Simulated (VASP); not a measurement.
Wanted: the native input for a VASP 6.6.1 run.

```yaml
Task: relaxation of cell and atoms
Functional: LDA
Potentials_or_basis: VASP PAW LDA potentials, release 64 (Ca_sv, O)
Cutoff: 600 eV
k_mesh: 8 × 8 × 8
Occupations: gaussian, width 0.02 eV
Spin: no spin polarisation
Dipole_correction: no
Further_INCAR_settings: ALGO = Normal; EDIFF = 1e-06; IBRION = 2; EDIFFG = -0.005; NSW = 100; ISIF = 3
```

The structure of CaO lies in POSCAR:

```
CaO
1.0
    0.0000000000      2.4065000000      2.4065000000
    2.4065000000      0.0000000000      2.4065000000
    2.4065000000      2.4065000000      0.0000000000
Ca O
1 1
Direct
    0.0000000000      0.0000000000      0.0000000000
    0.5000000000      0.5000000000      0.5000000000
```

The input as run:

INCAR

```
SYSTEM = CaO
PREC = Accurate ; ENCUT = 600
EDIFF = 1E-6 ; ISMEAR = 0
SIGMA = 0.02 ; LREAL = .FALSE.
LASPH = .TRUE. ; NELM = 60
ALGO = Normal ; ISIF = 3
LWAVE = .FALSE. ; LCHARG = .FALSE.
GGA = CA ; IBRION = 2
NSW = 100 ; EDIFFG = -0.005
```

KPOINTS

```
regular mesh
0
G
  8 8 8
  0 0 0
```

Potentials or basis: VASP PAW LDA potentials, release 64 (Ca_sv, O).

Launch:

```console
$ cat potpaw_LDA.64/Ca_sv/POTCAR potpaw_LDA.64/O/POTCAR > POTCAR
$ mpirun -np 1 vasp_std > vasp.out
```

Results of the run:

| Item | Value |
| --- | --- |
| Relaxed volume | 13.12 Å³/atom |
| Relaxed cell | a = 3.336 Å, b = 3.336 Å, c = 3.336 Å, α = 60.00°, β = 60.00°, γ = 60.00° |
| Space group after relaxing (to 0.1 Å) | Fm-3m (No. 225) |
| Energy gained by relaxing | 18.1 meV/atom |
| Ionic steps | 3 |
| Pressure after relaxing | 0.0 GPa |
| Band gap on the k mesh | 3.43 eV (least direct gap 3.79 eV) |

Wall time 21 s on 1 thread of Intel(R) Xeon(R) Platinum 8488C (Sapphire Rapids), on a shared host, peak memory 0.16 GiB.
